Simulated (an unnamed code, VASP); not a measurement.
# One calculation of Ta2N, two programs

```
Ta N
1.0
     5.09638    0.00000    0.00000
    -2.54819    4.41360    0.00000
     0.00000    0.00000    5.14072
Ta N
6 3
Direct
  0.71474 0.71474 0.75260
  0.00000 0.28526 0.75260
  0.28526 0.00000 0.75260
  0.28526 0.28526 0.24740
  0.00000 0.71474 0.24740
  0.71474 0.00000 0.24740
  0.66667 0.33333 0.50000
  0.33333 0.66667 0.50000
  0.00000 0.00000 0.00000
```

Alike in both runs: task single point; functional LDA; k mesh 9 × 9 × 8; occupations gaussian, width 0.15 eV; no spin polarisation.

|  | VASP | unnamed code |
| --- | --- | --- |
| version | VASP 6.6.1 | unnamed code |
| potentials or method | VASP PAW LDA potentials, release 64 (Ta_pv, N), cutoff 520 eV | scalar-relativistic, plane waves, PAW |
| valence electrons in the cell | 81 | 93 |

The unnamed code gave:

```
gap on the k mesh at the Fermi level (eV) : none
rms of the force components (eV/Å)        : 4.914
```

Which values does VASP return?

gap on the k mesh at the Fermi level (eV): none; rms of the force components (eV/Å): 4.967.

LDA's correlation is that of Perdew and Zunger in VASP and of Perdew and Wang (1992) in the unnamed code. Atom by atom the forces differ by 0.053 eV/Å (rms over components). A gap of «none» marks a metal or a gap that the smearing closes. VASP's potentials hold 81 valence electrons a cell and the unnamed code's 93, so a difference there can come from the potentials and not from the codes.

Spin-orbit coupling is off throughout.

Run times:

|  | VASP | unnamed code |
| --- | --- | --- |
| wall time | not given | 8.8 s |
| run on | 1 core | 4 threads |
| processor | Intel Xeon 6975P-C (Granite Rapids) | AMD EPYC 7R43 (Zen 3) |
| launch command | `mpirun -np 1 vasp_std > vasp.out` | `dft run input.yaml --threads 4 --pin off --max-ram 8192MiB --backend cpu --events-out ev --progress --plain --runs-dir out` |

Each run was timed once on a host shared with other jobs, which can slow it. A run may also have computed things that aren't shown. The unnamed code was a development build.
